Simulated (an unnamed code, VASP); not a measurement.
ZnCu in VASP and in the unnamed code

```
CELL_PARAMETERS angstrom
2.97445 0.00000 0.00000
0.00000 2.91555 0.00000
0.00000 0.00000 2.94500
ATOMIC_POSITIONS crystal
Zn 0.50000 0.50000 0.50000
Cu 0.00000 0.00000 0.00000
```

Change from the starting cell: strain +0.0100 x Voigt [1, -1, 0, 0, 0, 0], atoms carried along.

Alike in both runs: task single point; functional PBEsol; k mesh 16 × 16 × 16; occupations gaussian, width 0.15 eV; no spin polarisation.

```csv
,VASP,unnamed code
version,VASP 6.6.1,unnamed code
potentials or method,"VASP PAW PBE potentials, release 64 (Zn, Cu)","scalar-relativistic, plane waves, PAW"
plane-wave cutoff (eV),520,420
valence electrons in the cell,23,31
```

```csv
,VASP,unnamed code,unnamed code less VASP
gap on the k mesh at the Fermi level (eV),none,none,-
pressure (GPa),-4.0,-4.7,-0.67
```

VASP's potentials were made for PBE, not for PBEsol. A gap of «none» marks a metal or a gap that the smearing closes. VASP's potentials hold 23 valence electrons a cell and the unnamed code's 31, so a difference there can come from the potentials and not from the codes.

Cost of the runs:

- unnamed code: 19 s of wall time on 1 thread of an Arm Neoverse V1, started by `dft run input.yaml --threads 1 --pin off --max-ram 2560MiB --backend cpu --events-out ev --progress --plain --runs-dir out`.

Each run was timed once on a host shared with other jobs, which can slow it. A time includes anything else that the run computed. The unnamed code was a development build.
